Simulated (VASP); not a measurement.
# H12CO8 in VASP: further runs

H12CO8 is run at these levels: PBE; tasks: single point.

Program: VASP 6.6.1. These are calculated values, not measurements. Logs are shortened: lines on timing, memory, paths and dates and some standing lists are left out, and cuts for length are marked.

**1. The cell of the first run**

The cell holds a disordered packing, 21 atoms: a = 6.050 Å, b = 6.050 Å, c = 6.050 Å, α = 90.00°, β = 90.00°, γ = 90.00°.

**2. Single point, PBE**

The input, INCAR:

```
SYSTEM = H12CO8
ALGO = Normal
EDIFF = 1E-6
ENCUT = 520
GGA = PE
GGA_COMPAT = .False.
ISIF = 2
ISMEAR = -1
LASPH = .True.
LCHARG = .False.
LREAL = .False.
LWAVE = .False.
NBANDS = 48
NELM = 120
PREC = Accurate
SIGMA = 0.05
```

The input, KPOINTS:

```
k-points
0
Gamma
  1 1 1
  0 0 0
```

The input, POSCAR:

```
H12CO8
1.0
    6.0495890000      0.0000000000      0.0000000000
    0.0000000000      6.0495890000      0.0000000000
    0.0000000000      0.0000000000      6.0495890000
O H C
8 12 1
Direct
    0.5384663322      0.3263196888      0.1431336906
    0.9961337869      0.9228560816      0.6056609796
    0.3444035620      0.7921860477      0.1618622356
    0.8324697760      0.4964138886      0.3787530029
    0.5718405002      0.5565997955      0.7577539565
    0.5995448616      0.1124539204      0.5124810958
   -0.0184971244      0.1913022521      1.0381366404
    0.1352819175      0.3897950753      0.7119161318
    0.4496007911      0.4107386469      0.2650923889
    0.4345419168      0.2276848890      0.0906342563
    0.8745387497      1.0080023618      0.5518556715
    0.9831081087      0.8103360410      0.4926946277
    0.1824421461      0.8169150003      0.0923864415
    0.4351039385      0.7369095653      0.0315062726
    0.7249583401      0.4744454541      0.5131753579
    0.8019222463      0.3936465767      0.2473887069
    0.6575157420      0.5621208317      0.9000446146
    0.4767431308      0.4308557160      0.7688125590
    0.4482618571      0.1714827239      0.4962816482
    0.6188850185     -0.0308450706      0.4519645880
    0.0523837239      0.2855069989      0.8606700389
```

Potentials or basis: VASP PAW PBE potentials, release 64 (O, H, C).

The run is started by

```console
$ cat potpaw_PBE.64/O/POTCAR potpaw_PBE.64/H/POTCAR potpaw_PBE.64/C/POTCAR > POTCAR
$ mpirun -np 1 vasp_gam > vasp.out
```

OUTCAR:

```text
SYSTEM = H12CO8
   EDIFF = 1E-6
   ENCUT = 520
   GGA = PE
   ISIF = 2
   ISMEAR = -1
   LASPH = .True.
   LREAL = .False.
   NELM = 120
   PREC = Accurate

 ion  position               nearest neighbor table
   1  0.538  0.326  0.143-  10 0.92   9 1.05
   2  0.996  0.923  0.606-  11 0.96  12 0.97
   3  0.344  0.792  0.162-  14 1.02  13 1.08
   4  0.832  0.496  0.379-  16 1.03  15 1.05
   5  0.572  0.557  0.758-  18 0.96  17 1.01
   6  0.600  0.112  0.512-  20 0.95  19 0.99
   7  0.982  0.191  0.038-  21 1.29
   8  0.135  0.390  0.712-  21 1.21
   9  0.450  0.411  0.265-   1 1.05
  10  0.435  0.228  0.091-   1 0.92
  11  0.875  0.008  0.552-   2 0.96
  12  0.983  0.810  0.493-   2 0.97
  13  0.182  0.817  0.092-   3 1.08
  14  0.435  0.737  0.032-   3 1.02
  15  0.725  0.474  0.513-   4 1.05
  16  0.802  0.394  0.247-   4 1.03
  17  0.658  0.562  0.900-   5 1.01
  18  0.477  0.431  0.769-   5 0.96
  19  0.448  0.171  0.496-   6 0.99
  20  0.619  0.969  0.452-   6 0.95
  21  0.052  0.286  0.861-   8 1.21   7 1.29

  LATTYP: Found a simple cubic cell.
 ALAT       =     6.0495890000

  Lattice vectors:

 A1 = (   6.0495890000,   0.0000000000,   0.0000000000)
 A2 = (   0.0000000000,   6.0495890000,   0.0000000000)
 A3 = (   0.0000000000,   0.0000000000,   6.0495890000)

Analysis of symmetry for initial positions (statically):
=====================================================================
 Subroutine PRICEL returns:
 Original cell was already a primitive cell.

 Routine SETGRP: Setting up the symmetry group for a
 simple cubic supercell.

 Subroutine GETGRP returns: Found  1 space group operations
 (whereof  1 operations were pure point group operations)
 out of a pool of 48 trial point group operations.

The static configuration has the point symmetry C_1 .

Analysis of symmetry for dynamics (positions and initial velocities):
=====================================================================
 Subroutine PRICEL returns:
 Original cell was already a primitive cell.

 Routine SETGRP: Setting up the symmetry group for a
 simple cubic supercell.

 Subroutine GETGRP returns: Found  1 space group operations
 (whereof  1 operations were pure point group operations)
 out of a pool of 48 trial point group operations.

The dynamic configuration has the point symmetry C_1 .

 Subroutine INISYM returns: Found  1 space group operations
 (whereof  1 operations are pure point group operations),
 and found     1 'primitive' translations
[... 113 lines left out ...]
   IBRION =     -1    ionic relax: 0-MD 1-quasi-New 2-CG
   NFREE  =      0    steps in history (QN), initial steepest desc. (CG)
   ISIF   =      2    stress and relaxation
   ISYM   =      2    0-nonsym 1-usesym 2-fastsym
   POTIM  = 0.5000    time-step for ionic-motion
   TEBEG  =    0.0;   TEEND  =   0.0 temperature during run
   PSTRESS=    0.0 pullay stress
   NELECT =      64.0000    total number of electrons
   NUPDOWN=      -1.0000    fix difference up-down
   EMIN   =  10.00;   EMAX   =-10.00  energy-range for DOS
   EFERMI =   0.00;   METHOD = LEGACY
   ISMEAR =    -1;   SIGMA  =   0.05  broadening in eV -4-tet -1-fermi 0-gaus
   EFERMI_NEDOS =   21; number of points for ismear=-14 and -15
   IALGO  =     38    algorithm
   IMIX   =      4    mixing-type and parameters
     AMIX     =   0.40;   BMIX     =  1.00
     AMIX_MAG =   1.60;   BMIX_MAG =  1.00
  volume/ion in A,a.u.               =      10.54        71.15
  Fermi-wavevector in a.u.,A,eV,Ry     =   1.082453  2.045539 15.942000  1.171704
  Thomas-Fermi vector in A             =   2.218495
   LORBIT       =      0    0 simple, 1 ext, 2 COOP (PROOUT), +10 PAW based schemes
   GGA     = PE    functional components
   LHFCALC =     F    Hartree Fock is set to
   AEXX    =    0.0000 exact exchange contribution
   IVDW    =     0    specifies the selected vdW correction
   LEPSILON=     F    determine dielectric tensor
   LRPA    =     F    only Hartree local field effects (RPA)
 non-spin polarized calculation
  energy-cutoff  :      520.00
  volume of cell :      221.40
 maximum number of plane-waves:      3016
 NGX is ok and might be reduce to    48

 number of electron      63.9999994 magnetization

 Free energy of the ion-electron system (eV)
  ---------------------------------------------------
  ext. energy  EPLUGINS =         0.00000000
  ---------------------------------------------------
  free energy    TOTEN  =      -107.05563386 eV

  energy without entropy =     -107.05563386  energy(sigma->0) =     -107.05563386

 E-fermi :  -1.2666     XC(G=0):  -7.1413

 val. band max:       -2.4764501071   @ k =   0.0000   0.0000   0.0000
 cond. band min:       0.6854257952   @ k =   0.0000   0.0000   0.0000
 fundamental gap:      3.1618759022
 Fermi energy:        -1.2666475054

 k-point     1 :       0.0000    0.0000    0.0000
  band No.  band energies     occupation
      1     -25.2338      2.00000
      2     -23.5112      2.00000
      3     -22.4605      2.00000
      4     -22.0492      2.00000
      5     -21.8525      2.00000
      6     -21.2660      2.00000
[... 36 lines left out ...]
     43       6.7984      0.00000
     44       7.2041      0.00000
 [bands above 44 left out]

------------------------ aborting loop because EDIFF is reached ----------------------------------------

  FORCE on cell =-STRESS in cart. coord.  units (eV):
  Direction    XX          YY          ZZ          XY          YZ          ZX
  --------------------------------------------------------------------------------------
  -------------------------------------------------------------------------------------
  Total       -1.6008754      1.6252624    -11.3000604      0.8443097      3.1794215      6.7490869
  in kB      -11.5848522     11.7613303    -81.7737164      6.1099092     23.0081173     48.8402627
  external PRESSURE =     -27.1990794 kB  Pullay stress =       0.0000000 kB

 VOLUME and BASIS-vectors are now :
 -----------------------------------------------------------------------------
  energy-cutoff  :      520.00
  volume of cell :      221.40
      direct lattice vectors                 reciprocal lattice vectors
     6.049589000  0.000000000  0.000000000     0.165300486  0.000000000  0.000000000
     0.000000000  6.049589000  0.000000000     0.000000000  0.165300486  0.000000000
     0.000000000  0.000000000  6.049589000     0.000000000  0.000000000  0.165300486

 POSITION                                       TOTAL-FORCE (eV/Angst)
 -----------------------------------------------------------------------------------
      3.25750      1.97410      0.86590        -0.484346      3.206534      2.298316
      6.02620      5.58290      3.66400         0.494953     -0.494882     -0.106108
      2.08350      4.79240      0.97920        -2.261888      0.077733     -2.324574
      5.03610      3.00310      2.29130        -0.610375     -0.019634      0.201445
      3.45940      3.36720      4.58410         1.379101      1.348389      0.638626
      3.62700      0.68030      3.10030        -0.479940      1.541020      1.492506
[... 13 lines left out ...]
      3.74400      5.86299      2.73420        -1.161680     -1.166771     -0.739104
      0.31690      1.72720      5.20670        -0.633736     -1.329863      3.737388
 -----------------------------------------------------------------------------------
    total drift:                                0.000226     -0.000189     -0.000539

  FREE ENERGIE OF THE ION-ELECTRON SYSTEM (eV)
  ---------------------------------------------------
  free  energy   TOTEN  =      -107.0556338625 eV

  energy  without entropy=     -107.0556338624  energy(sigma->0) =     -107.05563386
```

stdout:

```text
POSCAR found type information on POSCAR O H C
 POSCAR found :  3 types and      21 ions
 scaLAPACK will be used
 -----------------------------------------------------------------------------
|                                                                             |
|                                                                             |
|     You have a (more or less) 'large supercell' and for larger cells it     |
|     might be more efficient to use real-space projection operators.         |
|     Therefore, try LREAL= Auto in the INCAR file.                           |
|     Mind: For very accurate calculation, you might also keep the            |
|     reciprocal projection scheme (i.e. LREAL=.FALSE.).                      |
|                                                                             |
 -----------------------------------------------------------------------------

 LDA part: xc-table for (Slater+PW92), standard interpolation
 POSCAR, INCAR and KPOINTS ok, starting setup
 FFT: planning ... GRIDC
 FFT: planning ... GRID_SOFT
 FFT: planning ... GRID
 WAVECAR not read
 entering main loop
```

Wall time 28 s (1 thread of Intel Xeon 8481C, shared host); peak memory 0.31 GiB.

What came out:

| Property | Result |
| --- | --- |
| Free energy | -107.0556 eV |
| Pressure | -2.7 GPa |
| Largest force | 7.447 eV/Å |

Forces on the atoms (eV/Å):
```
O   -0.484  3.207  2.298
O    0.495 -0.495 -0.106
O   -2.262  0.078 -2.325
O   -0.610 -0.020  0.201
O    1.379  1.348  0.639
O   -0.480  1.541  1.493
O    2.431  2.966 -6.384
O   -1.459 -2.075  2.564
H    1.520 -0.896 -2.105
H   -1.807 -2.363 -1.035
H   -0.613  1.444  0.442
H    0.671 -1.216 -0.073
H    3.227 -0.492  1.228
H   -1.221  0.598  0.986
H    1.479  0.145 -2.179
H   -0.098  1.025  2.383
H   -0.751 -0.503 -1.245
H   -0.389 -0.532  0.449
H    0.769 -1.264 -0.231
H   -1.162 -1.167 -0.739
C   -0.634 -1.330  3.737
```

Stress tensor (GPa, compression positive):
```
-1.16  0.61  4.88
 0.61  1.18  2.30
 4.88  2.30 -8.18
```

Levels at points of the mesh, in eV from the Fermi level:
| k point | band 28 | band 29 | band 30 | band 31 | band 32 | band 33 | band 34 | band 35 | band 36 | band 37 |
| --- | --- | --- | --- | --- | --- | --- | --- | --- | --- | --- |
| (0.00, 0.00, 0.00) | -2.42 | -2.28 | -1.91 | -1.74 | -1.21 | 1.95 | 2.94 | 2.97 | 5.19 | 5.37 |

Caveat: the k points lie up to 1.04 Å⁻¹ apart, too coarse for converged energies, forces and pressures; the atoms stand as in a frame of molecular dynamics.

**3. Single point, PBE**

The input, INCAR:

```
SYSTEM = H12CO8
PREC = Accurate
ENCUT = 520
EDIFF = 1E-6
ISMEAR = -1
SIGMA = 0.05
LREAL = .False.
LASPH = .True.
NELM = 120
ALGO = Normal
ISIF = 2
LWAVE = .False.
LCHARG = .True.
GGA = PE
LELF = .True.
LVHAR = .True.
NBANDS = 48
GGA_COMPAT = .False.
```

The input, KPOINTS:

```
regular mesh
0
Gamma
  1 1 1
  0 0 0
```

The input, POSCAR:

```
H12CO8
1.0
    6.0495890000      0.0000000000      0.0000000000
    0.0000000000      6.0495890000      0.0000000000
    0.0000000000      0.0000000000      6.0495890000
O H C
8 12 1
Direct
    0.4538324835      0.2302966367      0.1176774158
    1.1696166467      0.8435283785      0.5777582576
    0.2935571326      0.8148983344      0.1495142893
    0.8167331698      0.6207198539      0.1509854636
    0.6612680630      0.6521434762      0.8232625390
    0.5606000672      0.1666559497      0.6790874554
   -0.0733768856      0.0934939547      0.9936046895
    0.1179584266      0.3546521921      0.7847144657
    0.6201413022      0.2346936296      0.1559279482
    0.4310706066      0.0718395911      0.1142391657
    1.1343911132      0.9795541482      0.5130596475
    1.0393929240      0.7437364753      0.6135127527
    0.2717705285      0.7923844083      0.3280388139
    0.2202463671      0.7034031568      0.0591279837
    0.7910289443      0.7215035600      0.0165796387
    0.7386782805      0.6976837600      0.2737871945
    0.5991316104      0.8002196513      0.7754906986
    0.5443840896      0.6178105653      0.9504116726
    0.4924962671      0.2944993453      0.7435050546
    0.5148283627      0.2208579789      0.5290276744
    0.0256546354      0.2282138506      0.8903745362
```

Potentials or basis: VASP PAW PBE potentials, release 64 (O, H, C).

The run is started by

```console
$ cat potpaw_PBE.64/O/POTCAR potpaw_PBE.64/H/POTCAR potpaw_PBE.64/C/POTCAR > POTCAR
$ mpirun -np 1 vasp_gam > vasp.out
```

Wall time 20 s (1 thread of Intel Xeon 8481C, shared host); peak memory 0.31 GiB.

The run converged. Its results:

```yaml
Free_energy: -107.5931 eV
Pressure: 0.7 GPa
Largest_force: 4.893 eV/Å
```

Forces in eV/Å, atoms in the order of the input:
```
O    2.678  0.771  1.337
O   -0.065 -3.085  1.230
O    0.697 -0.162  2.348
O    0.438  0.972  2.384
O   -3.991  1.647 -0.637
O   -0.407  0.463 -2.776
O    0.834  1.065 -0.616
O    1.606  2.491 -1.927
H   -2.147  0.433 -0.709
H   -0.661 -0.810 -0.198
H   -1.261  1.626 -0.579
H    1.129  1.548 -0.730
H   -0.184 -0.320 -3.118
H   -0.321  0.102  0.890
H    0.497 -1.208  1.235
H    0.677 -0.583 -0.660
H    0.369 -1.077 -0.165
H    1.955  0.250 -1.967
H   -0.028  0.373  1.720
H    0.799 -1.247  0.378
C   -2.613 -3.250  2.559
```

Stress tensor (GPa, compression positive):
```
-0.20 -0.07  2.38
-0.07  0.61  0.73
 2.38  0.73  1.80
```

Levels at points of the mesh, in eV from the Fermi level:
| k point | band 28 | band 29 | band 30 | band 31 | band 32 | band 33 | band 34 | band 35 | band 36 | band 37 |
| --- | --- | --- | --- | --- | --- | --- | --- | --- | --- | --- |
| (0.00, 0.00, 0.00) | -2.52 | -2.25 | -2.14 | -1.87 | -1.24 | 2.26 | 4.40 | 4.41 | 5.53 | 5.97 |

Caveat: the k points lie up to 1.04 Å⁻¹ apart, too coarse for converged energies, forces and pressures; the atoms stand as in a frame of molecular dynamics.
